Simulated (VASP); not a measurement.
# ScCu (P4/mmm) in VASP: a series of runs, part 2 of 3

VASP 6.6.1. The steps go on from the part before.

### 3 Electric field gradients, LDA (zz strain of -1 %)

File INCAR:

```
ALGO = Normal ; EDIFF = 1E-8
ENCUT = 520 ; GGA_COMPAT = F
ISIF = 2 ; ISMEAR = -1
LASPH = T ; LCHARG = F
LEFG = T ; LREAL = F
LWAVE = F ; NBANDS = 18
NELM = 120 ; PREC = Accurate
SIGMA = 0.05
```

File KPOINTS:

```
k-points
0
Gamma
  11 11 11
```

File POSCAR:

```
ScCu
1.0
    3.2560000000      0.0000000000      0.0000000000
    0.0000000000      3.2560000000      0.0000000000
    0.0000000000      0.0000000000      3.2234400000
Sc Cu
1 1
Direct
    0.5000000000      0.5000000000      0.5000000000
    0.0000000000      0.0000000000      0.0000000000
```

Potentials or basis: VASP PAW LDA potentials, release 64 (Sc_sv, Cu).

Launch:

```
> cat potpaw_LDA.64/Sc_sv/POTCAR potpaw_LDA.64/Cu/POTCAR > POTCAR
> mpirun -np 1 vasp_std > vasp.out
```

OUTCAR:

```text
EDIFF = 1E-8
   ENCUT = 520
   ISIF = 2
   ISMEAR = -1
   LASPH = T
   LREAL = F
   NELM = 120
   PREC = Accurate

 ion  position               nearest neighbor table
   1  0.500  0.500  0.500-   2 2.81   2 2.81   2 2.81   2 2.81   2 2.81   2 2.81   2 2.81   2 2.81

   2  0.000  0.000  0.000-   1 2.81   1 2.81   1 2.81   1 2.81   1 2.81   1 2.81   1 2.81   1 2.81

  LATTYP: Found a simple tetragonal cell.
 ALAT       =     3.2560000000
 C/A-ratio  =     0.9900000000

  Lattice vectors:

 A1 = (   3.2560000000,   0.0000000000,   0.0000000000)
 A2 = (   0.0000000000,   3.2560000000,   0.0000000000)
 A3 = (   0.0000000000,   0.0000000000,   3.2234400000)

Analysis of symmetry for initial positions (statically):
=====================================================================
 Subroutine PRICEL returns:
 Original cell was already a primitive cell.

 Routine SETGRP: Setting up the symmetry group for a
 simple tetragonal supercell.

 Subroutine GETGRP returns: Found 16 space group operations
 (whereof 16 operations were pure point group operations)
 out of a pool of 16 trial point group operations.

The static configuration has the point symmetry D_4h.

Analysis of symmetry for dynamics (positions and initial velocities):
=====================================================================
 Subroutine PRICEL returns:
 Original cell was already a primitive cell.

 Routine SETGRP: Setting up the symmetry group for a
 simple tetragonal supercell.

 Subroutine GETGRP returns: Found 16 space group operations
[... 157 lines left out ...]
 k-point     1 :       0.0000    0.0000    0.0000
  band No.  band energies     occupation
      1     -43.7171      2.00000
      2     -22.5745      2.00000
      3     -22.5745      2.00000
      4     -22.5678      2.00000
      5      -1.7267      2.00000
      6       1.4484      2.00000
[... 481 lines left out ...]
      5      -1.0661      2.00000
      6       1.5881      2.00000
[... 10 lines left out ...]
     17      12.8481      0.00000
     18      13.5747      0.00000

 [... further k-points ...]

------------------------ aborting loop because EDIFF is reached ----------------------------------------

  FORCE on cell =-STRESS in cart. coord.  units (eV):
  Direction    XX          YY          ZZ          XY          YZ          ZX
  --------------------------------------------------------------------------------------
  -------------------------------------------------------------------------------------
  Total       -1.3851932     -1.3851932     -1.3027783      0.0000000      0.0000000     -0.0000000
  in kB      -64.9430310    -64.9430310    -61.0791142      0.0000000      0.0000000     -0.0000000
  external PRESSURE =     -63.6550588 kB  Pullay stress =       0.0000000 kB

 VOLUME and BASIS-vectors are now :
 -----------------------------------------------------------------------------
  energy-cutoff  :      520.00
  volume of cell :       34.17
      direct lattice vectors                 reciprocal lattice vectors
     3.256000000  0.000000000  0.000000000     0.307125307  0.000000000  0.000000000
     0.000000000  3.256000000  0.000000000     0.000000000  0.307125307  0.000000000
     0.000000000  0.000000000  3.223440000     0.000000000  0.000000000  0.310227583

 POSITION                                       TOTAL-FORCE (eV/Angst)
 -----------------------------------------------------------------------------------
      1.62800      1.62800      1.61172         0.000000      0.000000      0.000000
      0.00000      0.00000      0.00000         0.000000      0.000000      0.000000
 -----------------------------------------------------------------------------------
    total drift:                                0.000000      0.000000     -0.000000

  FREE ENERGIE OF THE ION-ELECTRON SYSTEM (eV)
  ---------------------------------------------------
  free  energy   TOTEN  =       -11.9198625857 eV

  energy  without entropy=      -11.9053447268  energy(sigma->0) =      -11.91260366

 Electric field gradients (V/A^2)
---------------------------------------------------------------------
 ion       V_xx      V_yy      V_zz      V_xy      V_xz      V_yz
---------------------------------------------------------------------
   1      -0.774    -0.774     1.548    -0.000    -0.000    -0.000
   2      -0.274    -0.274     0.548    -0.000     0.000     0.000
---------------------------------------------------------------------

 Electric field gradients after diagonalization (V/A^2)
 (convention: |V_zz| > |V_xx| > |V_yy|)
----------------------------------------------------------------------
 ion       V_xx      V_yy      V_zz     asymmetry (V_yy - V_xx)/ V_zz
----------------------------------------------------------------------
   1      -0.774    -0.774     1.548       0.000
   2      -0.274    -0.274     0.548       0.000
----------------------------------------------------------------------

           NMR quadrupolar parameters

 Cq : quadrupolar parameter    Cq=e*Q*V_zz/h
 eta: asymmetry parameters     (V_yy - V_xx)/ V_zz
 Q  : nuclear electric quadrupole moment in mb (millibarn)
----------------------------------------------------------------------
 ion       Cq(MHz)       eta       Q (mb)
----------------------------------------------------------------------
   1       0.004       0.000       1.000
   2       0.001       0.000       1.000
----------------------------------------------------------------------
```

OSZICAR:

```text
N       E                     dE             d eps       ncg     rms          rms(c)
DAV:   1     0.212150758804E+03    0.21215E+03   -0.11003E+04  4656   0.169E+03
DAV:   2    -0.460986548564E+01   -0.21676E+03   -0.21149E+03  4584   0.413E+02
DAV:   3    -0.138729841193E+02   -0.92631E+01   -0.90300E+01  6254   0.119E+02
DAV:   4    -0.140077361665E+02   -0.13475E+00   -0.13433E+00  6648   0.134E+01
DAV:   5    -0.140095545703E+02   -0.18184E-02   -0.18181E-02  6260   0.130E+00    0.120E+01
DAV:   6    -0.134901843972E+02    0.51937E+00   -0.21127E+01  4624   0.101E+02    0.737E+00
DAV:   7    -0.119749756479E+02    0.15152E+01   -0.59158E+00  6160   0.477E+01    0.147E+00
DAV:   8    -0.119355951354E+02    0.39381E-01   -0.19594E-01  6766   0.411E+00    0.953E-01
DAV:   9    -0.119264770246E+02    0.91181E-02   -0.98438E-02  6692   0.693E+00    0.555E-01
DAV:  10    -0.119199108160E+02    0.65662E-02   -0.28771E-02  6462   0.354E+00    0.768E-02
DAV:  11    -0.119198603545E+02    0.50462E-04   -0.58496E-04  7404   0.416E-01    0.185E-02
DAV:  12    -0.119198626244E+02   -0.22698E-05   -0.25664E-05  7322   0.617E-02    0.418E-03
DAV:  13    -0.119198627737E+02   -0.14936E-06   -0.17123E-06  7662   0.200E-02    0.335E-03
DAV:  14    -0.119198626018E+02    0.17190E-06   -0.30593E-07  7520   0.113E-02    0.111E-03
DAV:  15    -0.119198625863E+02    0.15475E-07   -0.91530E-08  7330   0.569E-03    0.226E-04
DAV:  16    -0.119198625857E+02    0.67439E-09   -0.32470E-09  2554   0.890E-04
   1 F= -.11919863E+02 E0= -.11912604E+02  d E =-.145179E-01
```

Wall time 49 s (1 thread of Intel Xeon 8481C, shared host); peak memory 0.19 GiB.

What came out:

```yaml
Free_energy: -11.9199 eV
Pressure: -6.4 GPa
Band_gap_on_the_k_mesh: zero (bands 11 and 12 overlap by 1.83 eV)
Largest_electric_field_gradient_by_atom: Sc +1.5; Cu +0.5 V/Å²
```

Stress tensor (GPa, compression positive):
```
-6.49  0.00  0.00
 0.00 -6.49  0.00
 0.00  0.00 -6.11
```

Electric field gradients, principal values (V/Å²):
```
atom   least  middle  greatest (by size)
1 Sc  -0.774  -0.774               1.548
2 Cu  -0.274  -0.274               0.548
```

Caveat: the cell differs from its parent crystal (zz strain of -1 %); the cell stands under tension; without QUAD_EFG the Cq values of the log hold for a quadrupole moment of 1 mb, not for the nuclei.

### 4 Electric field gradients, LDA (zz strain of +2 %)

File INCAR:

```
PREC     = Accurate       # precision mode
ENCUT    = 520            # plane-wave cutoff, eV
EDIFF    = 1E-8           # SCF threshold, eV
ISMEAR   = -1             # smearing method
SIGMA    = 0.05           # smearing width, eV
LREAL    = False          # projectors in reciprocal space
LASPH    = True           # aspherical terms in the spheres
NELM     = 120            # most SCF steps
ALGO     = Normal         # electronic algorithm
ISIF     = 2              # what is computed and relaxed
LWAVE    = False          # write WAVECAR
LCHARG   = False          # write CHGCAR
LEFG     = True         
NBANDS   = 18             # bands
GGA_COMPAT= False
```

File KPOINTS:

```
regular mesh
0
Gamma
  11 11 11
```

POSCAR: that of step 3 with these lines changed.

```diff
@@ -4,3 +4,3 @@
     0.0000000000      3.2560000000      0.0000000000
-    0.0000000000      0.0000000000      3.2234400000
+    0.0000000000      0.0000000000      3.3211200000
 Sc Cu
```

Potentials or basis: VASP PAW LDA potentials, release 64 (Sc_sv, Cu).

Launch:

```
> cat potpaw_LDA.64/Sc_sv/POTCAR potpaw_LDA.64/Cu/POTCAR > POTCAR
> mpirun -np 1 vasp_std > vasp.out
```

OUTCAR:

```text
PREC = Accurate
   ENCUT = 520
   EDIFF = 1E-8
   ISMEAR = -1
   LREAL = False
   LASPH = True
   NELM = 120
   ISIF = 2

 ion  position               nearest neighbor table
   1  0.500  0.500  0.500-   2 2.84   2 2.84   2 2.84   2 2.84   2 2.84   2 2.84   2 2.84   2 2.84

   2  0.000  0.000  0.000-   1 2.84   1 2.84   1 2.84   1 2.84   1 2.84   1 2.84   1 2.84   1 2.84

  LATTYP: Found a simple tetragonal cell.
 ALAT       =     3.2560000000
 C/A-ratio  =     1.0200000000

  Lattice vectors:

 A1 = (   3.2560000000,   0.0000000000,   0.0000000000)
 A2 = (   0.0000000000,   3.2560000000,   0.0000000000)
 A3 = (   0.0000000000,   0.0000000000,   3.3211200000)

Analysis of symmetry for initial positions (statically):
=====================================================================
 Subroutine PRICEL returns:
 Original cell was already a primitive cell.

 Routine SETGRP: Setting up the symmetry group for a
 simple tetragonal supercell.

 Subroutine GETGRP returns: Found 16 space group operations
 (whereof 16 operations were pure point group operations)
 out of a pool of 16 trial point group operations.

The static configuration has the point symmetry D_4h.

Analysis of symmetry for dynamics (positions and initial velocities):
=====================================================================
 Subroutine PRICEL returns:
 Original cell was already a primitive cell.

 Routine SETGRP: Setting up the symmetry group for a
 simple tetragonal supercell.

 Subroutine GETGRP returns: Found 16 space group operations
 (whereof 16 operations were pure point group operations)
 out of a pool of 16 trial point group operations.

The dynamic configuration has the point symmetry D_4h.

 Subroutine INISYM returns: Found 16 space group operations
 (whereof 16 operations are pure point group operations),
 and found     1 'primitive' translations

----------------------------------------------------------------------------------------

                                     Primitive cell

  volume of cell :      35.2090

  direct lattice vectors                    reciprocal lattice vectors
     3.256000000  0.000000000  0.000000000     0.307125307  0.000000000  0.000000000
     0.000000000  3.256000000  0.000000000     0.000000000  0.307125307  0.000000000
     0.000000000  0.000000000  3.321120000     0.000000000  0.000000000  0.301103242

  length of vectors
     3.256000000  3.256000000  3.321120000     0.307125307  0.307125307  0.301103242

  position of ions in fractional coordinates (direct lattice)
     0.500000000  0.500000000  0.500000000
     0.000000000  0.000000000  0.000000000

  ion indices of the primitive-cell ions
   primitive index   ion index
                 1           1
                 2           2

----------------------------------------------------------------------------------------

 KPOINTS: regular mesh

Automatic generation of k-mesh.
 Grid dimensions read from file:
[... 71 lines left out ...]
   ISIF   =      2    stress and relaxation
   ISYM   =      2    0-nonsym 1-usesym 2-fastsym
   POTIM  = 0.5000    time-step for ionic-motion
   TEBEG  =    0.0;   TEEND  =   0.0 temperature during run
   PSTRESS=    0.0 pullay stress
   NELECT =      22.0000    total number of electrons
   NUPDOWN=      -1.0000    fix difference up-down
   EMIN   =  10.00;   EMAX   =-10.00  energy-range for DOS
   EFERMI =   0.00;   METHOD = LEGACY
   ISMEAR =    -1;   SIGMA  =   0.05  broadening in eV -4-tet -1-fermi 0-gaus
   EFERMI_NEDOS =   21; number of points for ismear=-14 and -15
   IALGO  =     38    algorithm
   IMIX   =      4    mixing-type and parameters
     AMIX     =   0.40;   BMIX     =  1.00
     AMIX_MAG =   1.60;   BMIX_MAG =  1.00
  volume/ion in A,a.u.               =      17.60       118.80
  Fermi-wavevector in a.u.,A,eV,Ry     =   1.399581  2.644824 26.651447  1.958826
  Thomas-Fermi vector in A             =   2.522626
   LORBIT       =      0    0 simple, 1 ext, 2 COOP (PROOUT), +10 PAW based schemes
   GGA     = CA    functional components
   LHFCALC =     F    Hartree Fock is set to
   AEXX    =    0.0000 exact exchange contribution
   IVDW    =     0    specifies the selected vdW correction
   LEPSILON=     F    determine dielectric tensor
   LRPA    =     F    only Hartree local field effects (RPA)
 non-spin polarized calculation
  energy-cutoff  :      520.00
  volume of cell :       35.21
 maximum number of plane-waves:       962
   NGX = 13   NGY = 13   NGZ = 13

 number of electron      21.9999988 magnetization

 Free energy of the ion-electron system (eV)
  ---------------------------------------------------
  ext. energy  EPLUGINS =         0.00000000
  ---------------------------------------------------
  free energy    TOTEN  =       -11.87122059 eV

  energy without entropy =      -11.85682329  energy(sigma->0) =      -11.86402194

 E-fermi :   5.1010     XC(G=0): -11.3331

 val. band max:        5.0953244228   @ k =   0.4545   0.0909   0.4545
 cond. band min:       5.1024705964   @ k =   0.2727   0.2727   0.4545
 fundamental gap:      0.0071461736
 Fermi energy:         5.1010499831

 k-point     1 :       0.0000    0.0000    0.0000
  band No.  band energies     occupation
      1     -44.0450      2.00000
      2     -22.9115      2.00000
      3     -22.9000      2.00000
      4     -22.9000      2.00000
      5      -1.8553      2.00000
      6       1.3149      2.00000
[... 481 lines left out ...]
      5      -1.2061      2.00000
      6       1.4500      2.00000
[... 10 lines left out ...]
     17      12.0313      0.00000
     18      13.3605      0.00000

 [... further k-points ...]

------------------------ aborting loop because EDIFF is reached ----------------------------------------

  FORCE on cell =-STRESS in cart. coord.  units (eV):
  Direction    XX          YY          ZZ          XY          YZ          ZX
  --------------------------------------------------------------------------------------
  -------------------------------------------------------------------------------------
  Total       -1.8264184     -1.8264184     -1.9921496      0.0000000      0.0000000      0.0000000
  in kB      -83.1108050    -83.1108050    -90.6523701      0.0000000      0.0000000      0.0000000
  external PRESSURE =     -85.6246601 kB  Pullay stress =       0.0000000 kB

 VOLUME and BASIS-vectors are now :
 -----------------------------------------------------------------------------
  energy-cutoff  :      520.00
  volume of cell :       35.21
      direct lattice vectors                 reciprocal lattice vectors
     3.256000000  0.000000000  0.000000000     0.307125307  0.000000000  0.000000000
     0.000000000  3.256000000  0.000000000     0.000000000  0.307125307  0.000000000
     0.000000000  0.000000000  3.321120000     0.000000000  0.000000000  0.301103242

 POSITION                                       TOTAL-FORCE (eV/Angst)
 -----------------------------------------------------------------------------------
      1.62800      1.62800      1.66056         0.000000      0.000000      0.000000
      0.00000      0.00000      0.00000         0.000000      0.000000      0.000000
 -----------------------------------------------------------------------------------
    total drift:                                0.000000      0.000000     -0.000000

  FREE ENERGIE OF THE ION-ELECTRON SYSTEM (eV)
  ---------------------------------------------------
  free  energy   TOTEN  =       -11.8712205855 eV

  energy  without entropy=      -11.8568232875  energy(sigma->0) =      -11.86402194

 Electric field gradients (V/A^2)
---------------------------------------------------------------------
 ion       V_xx      V_yy      V_zz      V_xy      V_xz      V_yz
---------------------------------------------------------------------
   1       1.232     1.232    -2.464    -0.000     0.000     0.000
   2       0.563     0.563    -1.127    -0.000     0.000     0.000
---------------------------------------------------------------------

 Electric field gradients after diagonalization (V/A^2)
 (convention: |V_zz| > |V_xx| > |V_yy|)
----------------------------------------------------------------------
 ion       V_xx      V_yy      V_zz     asymmetry (V_yy - V_xx)/ V_zz
----------------------------------------------------------------------
   1       1.232     1.232    -2.464       0.000
   2       0.563     0.563    -1.127       0.000
----------------------------------------------------------------------

           NMR quadrupolar parameters

 Cq : quadrupolar parameter    Cq=e*Q*V_zz/h
 eta: asymmetry parameters     (V_yy - V_xx)/ V_zz
 Q  : nuclear electric quadrupole moment in mb (millibarn)
----------------------------------------------------------------------
 ion       Cq(MHz)       eta       Q (mb)
----------------------------------------------------------------------
   1      -0.006       0.000       1.000
   2      -0.003       0.000       1.000
----------------------------------------------------------------------
```

Wall time 56 s (1 thread of Intel Xeon 8481C, shared host); peak memory 0.19 GiB.

Results:

* Free energy: -11.8712 eV
* Pressure: -8.6 GPa
* Band gap on the k mesh: zero (bands 11 and 12 overlap by 1.73 eV)
* Largest electric field gradient by atom: Sc -2.5; Cu -1.1 V/Å²

Stress tensor (GPa, compression positive):
```
-8.31  0.00  0.00
 0.00 -8.31  0.00
 0.00  0.00 -9.07
```

Electric field gradients, principal values (V/Å²):
| atom | least | middle | greatest (by size) |
| --- | --- | --- | --- |
| 1 Sc | 1.232 | 1.232 | -2.464 |
| 2 Cu | 0.563 | 0.563 | -1.127 |

Caveat: the cell differs from its parent crystal (zz strain of +2 %); the cell stands under tension; without QUAD_EFG the Cq values of the log hold for a quadrupole moment of 1 mb, not for the nuclei.

[end of part 2 of 3]
